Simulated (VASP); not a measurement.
Wanted: the native input for a VASP 6.6.1 run.

```
Task                   : relaxation of cell and atoms
Functional             : r2SCAN
Dispersion             : D4
Potentials or basis    : VASP PAW PBE potentials, release 64 (Rb_sv)
Cutoff                 : 550 eV
k mesh                 : 8 × 8 × 8
Occupations            : methfessel-paxton, width 0.1 eV
Spin                   : no spin polarisation
Dipole correction      : no
Further INCAR settings : ALGO = Normal; EDIFF = 1e-07; IBRION = 2; EDIFFG = -0.01; NSW = 60; ISIF = 3
```

The system is Rb.

```
Rb
1.0
    -2.80250    2.80250    2.80250
     2.80250   -2.80250    2.80250
     2.80250    2.80250   -2.80250
Rb
1
Direct
  0.00000 0.00000 0.00000
```

These files were run (other wordings do the same):

POSCAR

```
Rb
1.0
   -2.8025000000      2.8025000000      2.8025000000
    2.8025000000     -2.8025000000      2.8025000000
    2.8025000000      2.8025000000     -2.8025000000
Rb
1
Direct
    0.0000000000      0.0000000000      0.0000000000
```

INCAR.step1

```
SYSTEM = Rb
  PREC = Accurate
  ENCUT = 550
  ISMEAR = 1
  SIGMA = 0.1
  LREAL = .False.
  LASPH = .True.
  NELM = 120
  GGA = PE
  ALGO = Normal
  EDIFF = 1E-5
  LWAVE = .True.
  LCHARG = .False.
  GGA_COMPAT = .False.
  IBRION = 2
  ISIF = 3
  EDIFFG = -0.005
  NELMIN = 4
  NSW = 100
```

INCAR.step2

```
SYSTEM = Rb
  PREC = Accurate
  ENCUT = 550
  EDIFF = 1E-7
  ISMEAR = 1
  SIGMA = 0.1
  LREAL = .False.
  LASPH = .True.
  NELM = 120
  ALGO = Normal
  ISIF = 3
  LWAVE = .False.
  LCHARG = .False.
  METAGGA = R2SCAN
  LMIXTAU = .True.
  IVDW = 13
  VDW_S6 = 1.0
  VDW_S8 = 0.6018749
  VDW_A1 = 0.51559235
  VDW_A2 = 5.77342911
  IBRION = 2
  NSW = 60
  EDIFFG = -0.01
  ISTART = 1
  GGA_COMPAT = .False.
  NELMIN = 4
```

KPOINTS

```
Automatic mesh
0
Gamma
  8 8 8
  0 0 0
```

Potentials or basis: VASP PAW PBE potentials, release 64 (Rb_sv).

The run is started by

```bash
$ cat potpaw_PBE.64/Rb_sv/POTCAR > POTCAR
$ cp INCAR.step1 INCAR
$ mpirun -np 1 vasp_std > vasp.out
$ cp INCAR.step2 INCAR
$ mpirun -np 1 vasp_std > vasp.out
```

Results of the run:

| Property | Result |
| --- | --- |
| Relaxed volume | 93.77 Å³/atom |
| Relaxed cell | a = 4.957 Å, b = 4.957 Å, c = 4.957 Å, α = 109.47°, β = 109.47°, γ = 109.47° |
| Space group after relaxing (to 0.1 Å) | Im-3m (No. 229) |
| Energy gained by relaxing | 3.6 meV/atom |
| Ionic steps | 3 |
| Pressure after relaxing | 0.0 GPa |
| Band gap on the k mesh | zero (an odd number of electrons rules out a gap without spin polarisation) |
| Dispersion energy per atom | -0.021 eV |

Caveat: the PAW data sets were made with another functional, which shifts forces and pressure a little.

Wall time 7.7 min on 1 thread of Intel Xeon 8481C (shared host), peak memory 0.27 GiB.
